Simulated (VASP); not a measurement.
MgAl2C2:

```
Mg Al C
1.0
     3.37700    0.00000    0.00000
    -1.68850    2.92457    0.00000
     0.00000    0.00000    5.81700
Mg Al C
1 2 2
Cartesian
  0.0000 0.0000 0.0000
  0.0000 1.9497 2.1948
  1.6885 0.9749 3.6222
  0.0000 1.9497 4.2732
  1.6885 0.9749 1.5438
```

```yaml
Program: VASP 6.6.1
Task: relaxation of cell and atoms
Functional: PBEsol
Dispersion: D3(BJ)
Potentials_or_basis: VASP PAW PBE potentials, release 64 (Mg, Al, C)
Cutoff: 600 eV
k_mesh: 6 × 6 × 4
Occupations: gaussian, width 0.1 eV
Spin: no spin polarisation
```

At the start: pressure -3.2 GPa; volume 11.49 Å³/atom.

Task: How do energy, volume and symmetry change on relaxing?

Result: Over 6 steps the energy falls by 104.5 meV/atom and the volume is 11.05 Å³/atom (-3.8 %); space group P-3m1 (No. 164, to 0.1 Å) before and after.

The path:
| step | energy change (eV) | largest force (eV/Å) | pressure (GPa) | volume (Å³) |
| --- | --- | --- | --- | --- |
| 1 | 0.0000 | 3.0631 | -3.25 | 57.45 |
| 2 | -0.5110 | 0.3438 | 0.43 | 55.53 |
| 3 | -0.5112 | 0.3624 | 0.52 | 55.50 |
| 4 | -0.5201 | 0.1192 | -0.81 | 55.77 |
| 5 | -0.5206 | 0.0539 | -1.17 | 55.84 |
| 6 | -0.5227 | 0.0153 | 0.28 | 55.24 |

Final structure:
```
CELL_PARAMETERS angstrom
3.34688 0.00000 0.00000
-1.67344 2.89848 0.00000
0.00000 0.00000 5.69475
ATOMIC_POSITIONS crystal
Mg 0.00000 0.00000 0.00000
Al 0.33333 0.66667 0.34919
Al 0.66667 0.33333 0.65081
C 0.33333 0.66667 0.73301
C 0.66667 0.33333 0.26699
```

Caveat: the PAW data sets were made with another functional, which shifts forces and pressure a little.

Timing: the PBEsol+D3(BJ) cell relaxation behind this (5 atoms in its input) took 66 s (wall time) on one MPI rank of Intel Xeon 8481C. Command: `mpirun -np 1 vasp_std > vasp.out`. The host was shared with other jobs.
